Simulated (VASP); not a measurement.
# H5CF in VASP: further runs, part 3 of 3

VASP 6.6.1. Earlier steps stand in the parts before.

## Step 6: Single point, PBE

File INCAR:

```
  PREC = Accurate
  ENCUT = 520
  EDIFF = 1E-6
  ISMEAR = -1
  SIGMA = 0.02
  LREAL = Auto
  LASPH = T
  NELM = 80
  ALGO = Normal
  ISIF = 2
  LWAVE = F
  LCHARG = F
  GGA = PE
  NBANDS = 52
```

File KPOINTS:

```
regular mesh
0
Gamma
  1 1 1
```

File POSCAR:

```
H5CF
1.0
    7.2936330000      0.0000000000      0.0000000000
    0.0000000000      7.2936330000      0.0000000000
    0.0000000000      0.0000000000      7.2936330000
F H C
4 20 4
Direct
    0.6560927867      0.5218112839      0.8739951681
    0.3875983341      0.4035985907      0.6479761183
    0.2915419517      0.0156849131      0.6997473001
    0.2885256223      0.8131475768      0.0141219061
    0.6446718665      0.6521852690      0.8559109020
    0.4584135231      0.4376145605      0.7577705103
    0.2840285493      0.1413150346      0.6874626129
    0.3493320818      0.8983725943     -0.0665649067
    0.4310608993      0.1184594838      0.3031411095
    0.5151479379      0.3246256015      0.2010794895
    0.4160066732      0.1603316207      0.0678674126
    0.6381456265      0.1289480839      0.1727671244
    0.8231837275      0.6379810994      0.3920542753
    1.0454872078      0.6313040429      0.4089320096
    0.9494445361      0.8528260196      0.3410234653
    0.9616332492      0.6668555986      0.1861349481
    0.0276816780      0.2227696403      0.1097395495
   -0.0969201494      0.2616254478     -0.0979895753
    0.0542390877      0.0659205090     -0.0856774669
    0.1492123336      0.2889643611     -0.1140995167
    0.7084672344      1.0426079843      0.7744700069
    0.7748264822      0.8379226100      0.6497036525
    0.5435562771      0.8525792290      0.7377667618
    0.7536847549      0.8270364028      0.8754759117
    0.4962958789      0.1789643104      0.1915643411
    0.9454684654      0.7044089002      0.3331947193
    0.0347563416      0.2171757202     -0.0460401558
    0.6956752554      0.8951231848      0.7551380773
```

Potentials or basis: VASP PAW PBE potentials, release 64 (F, H, C).

Launch:

```console
$ cat potpaw_PBE.64/F/POTCAR potpaw_PBE.64/H/POTCAR potpaw_PBE.64/C/POTCAR > POTCAR
$ mpirun -np 1 vasp_gam > vasp.out
```

OUTCAR:

```text
PREC = Accurate
   ENCUT = 520
   EDIFF = 1E-6
   ISMEAR = -1
   LREAL = Auto
   LASPH = T
   NELM = 80
   ISIF = 2
   GGA = PE

 ion  position               nearest neighbor table
   1  0.656  0.522  0.874-   5 0.96
   2  0.388  0.404  0.648-   6 0.98
   3  0.292  0.016  0.700-   7 0.92
   4  0.289  0.813  0.014-   8 0.96
   5  0.645  0.652  0.856-   1 0.96
   6  0.458  0.438  0.758-   2 0.98
[... 16 lines left out ...]
  23  0.544  0.853  0.738-  28 1.16
  24  0.754  0.827  0.875-  28 1.09
  25  0.496  0.179  0.192-   9 1.04  10 1.07  11 1.08  12 1.11
  26  0.945  0.704  0.333-  14 1.06  15 1.08  13 1.10  16 1.11
  27  0.035  0.217  0.954-  18 1.08  20 1.10  17 1.14  19 1.15
  28  0.696  0.895  0.755-  22 1.05  21 1.09  24 1.09  23 1.16

  LATTYP: Found a simple cubic cell.
 ALAT       =     7.2936330000

  Lattice vectors:

 A1 = (   7.2936330000,   0.0000000000,   0.0000000000)
 A2 = (   0.0000000000,   7.2936330000,   0.0000000000)
 A3 = (   0.0000000000,   0.0000000000,   7.2936330000)

[... 205 lines left out ...]
 cond. band min:       0.1991277325   @ k =   0.0000   0.0000   0.0000
 fundamental gap:      6.7916544242
 Fermi energy:        -6.0002876296

 k-point     1 :       0.0000    0.0000    0.0000
  band No.  band energies     occupation
      1     -28.5249      2.00000
      2     -28.4530      2.00000
      3     -27.7132      2.00000
      4     -27.3033      2.00000
      5     -16.0361      2.00000
      6     -15.0724      2.00000
[... 36 lines left out ...]
     43       4.4760      0.00000
     44       4.5524      0.00000
 [bands above 44 left out]

------------------------ aborting loop because EDIFF is reached ----------------------------------------

  FORCE on cell =-STRESS in cart. coord.  units (eV):
  Direction    XX          YY          ZZ          XY          YZ          ZX
  --------------------------------------------------------------------------------------
  -------------------------------------------------------------------------------------
  Total        0.5312434      1.6012140      0.4663730     -1.7508359      0.3539500     -0.1733121
  in kB        2.1936757      6.6119298      1.9258048     -7.2297670      1.4615739     -0.7156618
  external PRESSURE =       3.5771368 kB  Pullay stress =       0.0000000 kB

 VOLUME and BASIS-vectors are now :
 -----------------------------------------------------------------------------
  energy-cutoff  :      520.00
  volume of cell :      388.00
      direct lattice vectors                 reciprocal lattice vectors
     7.293633000  0.000000000  0.000000000     0.137105884  0.000000000  0.000000000
     0.000000000  7.293633000  0.000000000     0.000000000  0.137105884  0.000000000
     0.000000000  0.000000000  7.293633000     0.000000000  0.000000000  0.137105884

 POSITION                                       TOTAL-FORCE (eV/Angst)
 -----------------------------------------------------------------------------------
      4.78530      3.80590      6.37460        -0.469833     -0.009984     -0.078824
      2.82700      2.94370      4.72610         0.461556      0.022142      1.228406
      2.12640      0.11440      5.10370         0.094115     -1.402946     -0.034310
      2.10440      5.93080      0.10300         0.608224      0.414321     -0.506613
      4.70200      4.75680      6.24270         0.112137     -0.329271      0.087150
      3.34350      3.19180      5.52690        -0.325539     -0.194581     -1.119229
[... 20 lines left out ...]
      0.25350      1.58400      6.95783         0.241382     -2.017149      0.599081
      5.07400      6.52870      5.50770        -2.176849     -0.635986      1.122908
 -----------------------------------------------------------------------------------
    total drift:                               -0.010645     -0.002849      0.007867

  FREE ENERGIE OF THE ION-ELECTRON SYSTEM (eV)
  ---------------------------------------------------
  free  energy   TOTEN  =      -127.7335610982 eV

  energy  without entropy=     -127.7335610982  energy(sigma->0) =     -127.73356110
```

Wall time 44 s (1 thread of Intel Xeon Platinum 8259CL at 2.50GHz (Skylake/Cascade Lake), shared host); peak memory 0.36 GiB.

Results:

* Free energy: -127.7336 eV
* Pressure: 0.4 GPa
* Largest force: 2.531 eV/Å
* Band gap on the k mesh: 6.79 eV

Forces in eV/Å, atoms in the order of the input:
```
F   -0.470 -0.010 -0.079
F    0.462  0.022  1.228
F    0.094 -1.403 -0.034
F    0.608  0.414 -0.507
H    0.112 -0.329  0.087
H   -0.326 -0.195 -1.119
H    0.081  1.598 -0.245
H   -0.738 -0.540  0.503
H   -0.807 -0.690  1.579
H   -0.214  0.865  0.548
H   -0.149 -0.337 -0.323
H   -0.379 -0.369  0.018
H   -0.494  0.603 -0.468
H    1.615 -0.012  0.579
H    0.016  0.197  0.462
H   -0.177 -0.019  0.515
H    0.485  0.251 -1.240
H   -0.259  0.322 -0.279
H   -0.380  1.325  0.510
H   -0.335  0.367  0.624
H   -0.018 -0.010 -0.154
H    0.754 -0.142 -1.695
H    1.617  0.593 -0.052
H    0.143  0.378  0.694
C    1.629  0.586 -1.746
C   -0.936 -0.810 -1.128
C    0.241 -2.017  0.599
C   -2.177 -0.636  1.123
```

Levels at points of the mesh, in eV from the valence-band top:
| k point | band 29 | band 30 | band 31 | band 32 | band 33 | band 34 | band 35 | band 36 |
| --- | --- | --- | --- | --- | --- | --- | --- | --- |
| (0.00, 0.00, 0.00) | -0.28 | -0.17 | -0.03 | 0.00 | 6.79 | 8.87 | 9.10 | 9.25 |

Caveat: the k points lie up to 0.86 Å⁻¹ apart.
